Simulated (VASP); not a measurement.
# Na (Im-3m) in VASP: further runs

Runs on Na. Level: LDA. Tasks: single point, relaxation of volume and atoms at fixed shape.

Everything below comes from runs of VASP 6.6.1. Logs are shortened: lines on timing, memory, paths and dates and some standing lists are left out, and cuts for length are marked.

### 1 The cell of the first run

It takes space group Im-3m (No. 229, cubic). The conventional cell has a = 4.057 Å, b = 4.057 Å, c = 4.057 Å, α = 90.00°, β = 90.00°, γ = 90.00°. Within 4.6 Å of Na (site symmetry m-3m) lie 14 Na at 3.51 to 4.06 Å.

### 2 Single point, LDA

INCAR reads:

```
PREC = Accurate
ENCUT = 500
EDIFF = 1E-6
ISMEAR = -1
SIGMA = 0.02
LREAL = False
LASPH = True
NELM = 120
ALGO = Normal
ISIF = 2
LWAVE = False
LCHARG = True
GGA = CA
LELF = True
LVHAR = True
NBANDS = 10
GGA_COMPAT = False
```

KPOINTS reads:

```
Automatic mesh
0
Gamma
  7 7 7
```

POSCAR reads:

```
Na
1.0
   -2.0283630687      2.0283630687      2.0283630687
    2.0283630687     -2.0283630687      2.0283630687
    2.0283630687      2.0283630687     -2.0283630687
Na
1
Direct
    0.0000000000      0.0000000000      0.0000000000
```

Potentials or basis: VASP PAW LDA potentials, release 64 (Na_pv).

On the command line:

```bash
$ cat potpaw_LDA.64/Na_pv/POTCAR > POTCAR
$ mpirun -np 1 vasp_std > vasp.out
```

OUTCAR:

```text
PREC = Accurate
   ENCUT = 500
   EDIFF = 1E-6
   ISMEAR = -1
   LREAL = False
   LASPH = True
   NELM = 120
   ISIF = 2
   GGA = CA

 ion  position               nearest neighbor table
   1  0.000  0.000  0.000-

  LATTYP: Found a body centered cubic cell.
 ALAT       =     4.0567261374

  Lattice vectors:

 A1 = (  -2.0283630687,   2.0283630687,   2.0283630687)
 A2 = (   2.0283630687,  -2.0283630687,   2.0283630687)
 A3 = (   2.0283630687,   2.0283630687,  -2.0283630687)

Analysis of symmetry for initial positions (statically):
=====================================================================
 Subroutine PRICEL returns:
 Original cell was already a primitive cell.

 Routine SETGRP: Setting up the symmetry group for a
 body centered cubic supercell.

 Subroutine GETGRP returns: Found 48 space group operations
 (whereof 48 operations were pure point group operations)
 out of a pool of 48 trial point group operations.

The static configuration has the point symmetry O_h .

Analysis of symmetry for dynamics (positions and initial velocities):
=====================================================================
 Subroutine PRICEL returns:
 Original cell was already a primitive cell.

 Routine SETGRP: Setting up the symmetry group for a
 body centered cubic supercell.

 Subroutine GETGRP returns: Found 48 space group operations
 (whereof 48 operations were pure point group operations)
 out of a pool of 48 trial point group operations.

The dynamic configuration has the point symmetry O_h .

 Subroutine INISYM returns: Found 48 space group operations
 (whereof 48 operations are pure point group operations),
 and found     1 'primitive' translations

----------------------------------------------------------------------------------------

                                     Primitive cell

  volume of cell :      33.3808

  direct lattice vectors                    reciprocal lattice vectors
    -2.028363069  2.028363069  2.028363069     0.000000000  0.246504192  0.246504192
     2.028363069 -2.028363069  2.028363069     0.246504192  0.000000000  0.246504192
     2.028363069  2.028363069 -2.028363069     0.246504192  0.246504192  0.000000000

  length of vectors
     3.513227891  3.513227891  3.513227891     0.348609572  0.348609572  0.348609572

  position of ions in fractional coordinates (direct lattice)
     0.000000000  0.000000000  0.000000000

  ion indices of the primitive-cell ions
   primitive index   ion index
                 1           1

----------------------------------------------------------------------------------------

 KPOINTS: Automatic mesh

Automatic generation of k-mesh.
 Grid dimensions read from file:
 generate k-points for:    7    7    7

 Generating k-lattice:

  Cartesian coordinates                     Fractional coordinates (reciprocal lattice)
     0.000000000  0.035214885  0.035214885     0.142857143  0.000000000  0.000000000
     0.035214885  0.000000000  0.035214885     0.000000000  0.142857143  0.000000000
     0.035214885  0.035214885  0.000000000     0.000000000  0.000000000  0.142857143

  Length of vectors
     0.049801367  0.049801367  0.049801367

  Shift w.r.t. Gamma in fractional coordinates (k-lattice)
     0.000000000  0.000000000  0.000000000

 Subroutine IBZKPT returns following result:
 ===========================================

 Found     20 irreducible k-points:

 Following reciprocal coordinates:
            Coordinates               Weight
  0.000000  0.000000  0.000000      1.000000
  0.142857  0.000000  0.000000     12.000000
  0.285714  0.000000  0.000000     12.000000
  0.428571  0.000000  0.000000     12.000000
  0.142857  0.142857  0.000000     24.000000
  0.285714  0.142857  0.000000     48.000000
[... 12 lines left out ...]
 -0.428571 -0.428571  0.285714      8.000000
 -0.428571  0.428571  0.428571      6.000000
   k-points           NKPTS =     20   k-points in BZ     NKDIM =     20   number of bands    NBANDS=     10
   number of dos      NEDOS =    301   number of ions     NIONS =      1
   total plane-waves  NPLWV =  21952
   dimension x,y,z NGX =    28 NGY =   28 NGZ =   28
   dimension x,y,z NGXF=    56 NGYF=   56 NGZF=   56
   ions per type =               1
   NGX,Y,Z   is equivalent  to a cutoff of  13.25, 13.25, 13.25 a.u.
   NGXF,Y,Z  is equivalent  to a cutoff of  26.50, 26.50, 26.50 a.u.
 SYSTEM =  unknown system
   PREC   = accura    normal or accurate (medium, high low for compatibility)
   ISTART =      0    job   : 0-new  1-cont  2-samecut
   ICHARG =      2    charge: 1-file 2-atom 10-const
   ISPIN  =      1    spin polarized calculation?
   LNONCOLLINEAR =      F non collinear calculations
   LSORBIT =      F    spin-orbit coupling
   LASPH  =      T    aspherical Exc in radial PAW
   ENCUT  =  500.0 eV  36.75 Ry    6.06 a.u.   6.41  6.41  6.41*2*pi/ulx,y,z
   NELM   =    120;   NELMIN=  2; NELMDL= -5     # of ELM steps
   EDIFF  = 0.1E-05   stopping-criterion for ELM
   LREAL  =      F    real-space projection
   EDIFFG = 0.1E-04   stopping-criterion for IOM
   NSW    =      0    number of steps for IOM
   IBRION =     -1    ionic relax: 0-MD 1-quasi-New 2-CG
   NFREE  =      0    steps in history (QN), initial steepest desc. (CG)
   ISIF   =      2    stress and relaxation
   ISYM   =      2    0-nonsym 1-usesym 2-fastsym
   POTIM  = 0.5000    time-step for ionic-motion
   TEBEG  =    0.0;   TEEND  =   0.0 temperature during run
   PSTRESS=    0.0 pullay stress
   NELECT =       7.0000    total number of electrons
   NUPDOWN=      -1.0000    fix difference up-down
   EMIN   =  10.00;   EMAX   =-10.00  energy-range for DOS
   EFERMI =   0.00;   METHOD = LEGACY
   ISMEAR =    -1;   SIGMA  =   0.02  broadening in eV -4-tet -1-fermi 0-gaus
   EFERMI_NEDOS =   21; number of points for ismear=-14 and -15
   IALGO  =     38    algorithm
   IMIX   =      4    mixing-type and parameters
     AMIX     =   0.40;   BMIX     =  1.00
     AMIX_MAG =   1.60;   BMIX_MAG =  1.00
  volume/ion in A,a.u.               =      33.38       225.26
  Fermi-wavevector in a.u.,A,eV,Ry     =   0.972617  1.837979 12.870889  0.945984
  Thomas-Fermi vector in A             =   2.102930
   LORBIT       =      0    0 simple, 1 ext, 2 COOP (PROOUT), +10 PAW based schemes
   GGA     = CA    functional components
   LHFCALC =     F    Hartree Fock is set to
   AEXX    =    0.0000 exact exchange contribution
   IVDW    =     0    specifies the selected vdW correction
   LEPSILON=     F    determine dielectric tensor
   LRPA    =     F    only Hartree local field effects (RPA)
 non-spin polarized calculation
  energy-cutoff  :      500.00
  volume of cell :       33.38
 maximum number of plane-waves:       887
 NGX is ok and might be reduce to    28

 number of electron       7.0000010 magnetization

 Free energy of the ion-electron system (eV)
  ---------------------------------------------------
  ext. energy  EPLUGINS =         0.00000000
  ---------------------------------------------------
  free energy    TOTEN  =        -1.45537160 eV

  energy without entropy =       -1.45357818  energy(sigma->0) =       -1.45447489

 E-fermi :   0.3562     XC(G=0):  -7.0291

 val. band max:        0.3229508209   @ k =  -0.2857   0.4286   0.1429
 cond. band min:       0.6784000255   @ k =  -0.4286   0.4286   0.1429
 fundamental gap:      0.3554492046
 Fermi energy:         0.3562473731

 k-point     1 :       0.0000    0.0000    0.0000
  band No.  band energies     occupation
      1     -24.3976      2.00000
      2     -24.3976      2.00000
      3     -24.3976      2.00000
      4      -3.0426      2.00000
      5      12.7903      0.00000
      6      12.7903      0.00000
      7      12.7903      0.00000
      8      13.9636      0.00000
      9      13.9636      0.00000
     10      14.6706      0.00000

 k-point     2 :       0.1429    0.0000    0.0000
  band No.  band energies     occupation
      1     -24.4077      2.00000
      2     -24.4009      2.00000
      3     -24.3976      2.00000
      4      -2.6563      2.00000
      5       9.6512      0.00000
      6      11.3300      0.00000
      7      11.8540      0.00000
      8      12.3635      0.00000
      9      13.1110      0.00000
     10      15.0619      0.00000

 k-point     3 :       0.2857    0.0000    0.0000
  band No.  band energies     occupation
      1     -24.4300      2.00000
      2     -24.4083      2.00000
      3     -24.3976      2.00000
      4      -1.5166      2.00000
      5       5.9780      0.00000
      6       9.9162      0.00000
      7      10.8221      0.00000
      8      11.0773      0.00000
      9      12.2456      0.00000
     10      15.9982      0.00000

 k-point     4 :       0.4286    0.0000    0.0000
  band No.  band energies     occupation
      1     -24.4477      2.00000
      2     -24.4143      2.00000
      3     -24.3976      2.00000
      4       0.3200      1.71979
      5       2.8754      0.00000
      6       9.1913      0.00000
      7      10.2874      0.00000
      8      10.4359      0.00000
      9      11.6128      0.00000
     10      17.1885      0.00000

 k-point     5 :       0.1429    0.1429    0.0000
  band No.  band energies     occupation
      1     -24.4229      2.00000
      2     -24.4048      2.00000
      3     -24.3999      2.00000
      4      -1.8934      2.00000
      5       7.6707      0.00000
      6       8.3828      0.00000
      7      10.7070      0.00000
      8      12.5403      0.00000
      9      13.5266      0.00000
     10      15.5228      0.00000

 k-point     6 :       0.2857    0.1429    0.0000
  band No.  band energies     occupation
      1     -24.4398      2.00000
      2     -24.4137      2.00000
      3     -24.4009      2.00000
      4      -0.4042      2.00000
      5       4.5784      0.00000
      6       7.0925      0.00000
      7       9.7623      0.00000
      8      11.9810      0.00000
      9      14.1246      0.00000
     10      15.1233      0.00000
[... 131 lines left out ...]
 k-point    17 :      -0.2857    0.2857    0.2857
  band No.  band energies     occupation
      1     -24.4287      2.00000
      2     -24.4200      2.00000
      3     -24.4200      2.00000
      4      -0.0385      2.00000
      5       6.8892      0.00000
      6       7.1038      0.00000
      7       7.1038      0.00000
      8       9.1657      0.00000
      9      14.7921      0.00000
     10      15.7222      0.00000

 k-point    18 :      -0.4286    0.4286    0.2857
  band No.  band energies     occupation
      1     -24.4392      2.00000
      2     -24.4265      2.00000
      3     -24.4210      2.00000
      4       1.7381      0.00000
      5       4.2216      0.00000
      6       6.4677      0.00000
      7       7.1161      0.00000
      8       9.4733      0.00000
      9      12.2411      0.00000
     10      15.7215      0.00000

 k-point    19 :      -0.4286   -0.4286    0.2857
  band No.  band energies     occupation
      1     -24.4360      2.00000
      2     -24.4360      2.00000
      3     -24.4227      2.00000
      4       3.5521      0.00000
      5       3.5521      0.00000
      6       4.6769      0.00000
      7       8.4055      0.00000
      8       8.4055      0.00000
      9      10.7137      0.00000
     10      16.0385      0.00000

 k-point    20 :      -0.4286    0.4286    0.4286
  band No.  band energies     occupation
      1     -24.4350      2.00000
      2     -24.4334      2.00000
      3     -24.4334      2.00000
      4       3.4404      0.00000
      5       5.4039      0.00000
      6       5.8392      0.00000
      7       5.8392      0.00000
      8       7.0699      0.00000
      9       9.7254      0.00000
     10      19.3074      0.00000

------------------------ aborting loop because EDIFF is reached ----------------------------------------

  FORCE on cell =-STRESS in cart. coord.  units (eV):
  Direction    XX          YY          ZZ          XY          YZ          ZX
  --------------------------------------------------------------------------------------
  -------------------------------------------------------------------------------------
  Total       -0.0167493     -0.0167493     -0.0167493      0.0000000      0.0000000      0.0000000
  in kB       -0.8039128     -0.8039128     -0.8039128      0.0000000      0.0000000      0.0000000
  external PRESSURE =      -0.8039128 kB  Pullay stress =       0.0000000 kB

 VOLUME and BASIS-vectors are now :
 -----------------------------------------------------------------------------
  energy-cutoff  :      500.00
  volume of cell :       33.38
      direct lattice vectors                 reciprocal lattice vectors
    -2.028363069  2.028363069  2.028363069     0.000000000  0.246504192  0.246504192
     2.028363069 -2.028363069  2.028363069     0.246504192  0.000000000  0.246504192
     2.028363069  2.028363069 -2.028363069     0.246504192  0.246504192  0.000000000

 POSITION                                       TOTAL-FORCE (eV/Angst)
 -----------------------------------------------------------------------------------
      0.00000      0.00000      0.00000         0.000000     -0.000000      0.000000
 -----------------------------------------------------------------------------------
    total drift:                               -0.000000     -0.000000      0.000000

  FREE ENERGIE OF THE ION-ELECTRON SYSTEM (eV)
  ---------------------------------------------------
  free  energy   TOTEN  =        -1.4553716031 eV

  energy  without entropy=       -1.4535781751  energy(sigma->0) =       -1.45447489
```

It took 3.9 s on 1 thread of AMD EPYC 7R13 (Zen 3), shared host; peak memory 0.1 GiB.

What came out:

```yaml
Free_energy: -1.4554 eV
Pressure: -0.1 GPa
Band_gap_on_the_k_mesh: zero (an odd number of electrons rules out a gap without spin polarisation)
```

### 3 Relaxation of volume and atoms at fixed shape, LDA

This run uses another cell than the first one, of 39.26 Å³/atom.

INCAR reads:

```
PREC     = Accurate       # precision mode
ENCUT    = 500            # plane-wave cutoff, eV
EDIFF    = 1E-7           # SCF threshold, eV
ISMEAR   = -1             # smearing method
SIGMA    = 0.02           # smearing width, eV
LREAL    = False          # projectors in reciprocal space
LASPH    = True           # aspherical terms in the spheres
NELM     = 120            # most SCF steps
ALGO     = Normal         # electronic algorithm
ISIF     = 8              # what is computed and relaxed
LWAVE    = False          # write WAVECAR
LCHARG   = False          # write CHGCAR
IBRION   = 2              # ionic algorithm
NSW      = 80             # ionic steps
EDIFFG   = -0.01          # ionic threshold
GGA_COMPAT= False        
NELMIN   = 4
```

KPOINTS reads:

```
regular mesh
0
Gamma
  7 7 7
```

POSCAR reads:

```
Na
1.0
   -2.1410000000      2.1410000000      2.1410000000
    2.1410000000     -2.1410000000      2.1410000000
    2.1410000000      2.1410000000     -2.1410000000
Na
1
Direct
    0.0000000000      0.0000000000      0.0000000000
```

Potentials or basis: VASP PAW LDA potentials, release 64 (Na_pv).

On the command line:

```bash
$ cat potpaw_LDA.64/Na_pv/POTCAR > POTCAR
$ mpirun -np 1 vasp_std > vasp.out
```

Run time: 6.4 s. Hardware: 1 thread of AMD EPYC 7R13 (Zen 3), shared host; peak memory 0.1 GiB.

Results (log left out):

```
Free energy                           : -1.4557 eV
Relaxed volume                        : 33.22 Å³/atom
Relaxed cell                          : a = 3.508 Å, b = 3.508 Å, c = 3.508 Å, α = 109.47°, β = 109.47°, γ = 109.47°
Space group after relaxing (to 0.1 Å) : Im-3m (No. 229)
Energy gained by relaxing             : 24.1 meV/atom
Ionic steps                           : 3
Pressure after relaxing               : 0.0 GPa
Band gap on the k mesh                : zero (an odd number of electrons rules out a gap without spin polarisation)
```

The path:
| step | energy change (eV) | largest force (eV/Å) | pressure (GPa) | volume (Å³) |
| --- | --- | --- | --- | --- |
| 1 | 0.0000 | 0.0000 | -1.14 | 39.26 |
| 2 | -0.0102 | 0.0000 | -0.94 | 37.68 |
| 3 | -0.0241 | 0.0000 | 0.01 | 33.22 |

Final structure:
```
CELL_PARAMETERS angstrom
-2.02512 2.02512 2.02512
2.02512 -2.02512 2.02512
2.02512 2.02512 -2.02512
ATOMIC_POSITIONS crystal
Na 0.00000 0.00000 0.00000
```

Levels at points of the mesh, in eV from the Fermi level:
```csv
k point,band 1,band 2,band 3,band 4,band 5,band 6,band 7
"(0.00, 0.00, 0.00)",-24.75,-24.75,-24.75,-3.41,12.47,12.47,12.47
```

Caveat: the volume moved by over 15 % at a fixed basis, so the end points are rough. Zero-point motion and thermal expansion aren't in these numbers.

The gap in the log of VASP goes by the Fermi energy; the results here count the filled bands.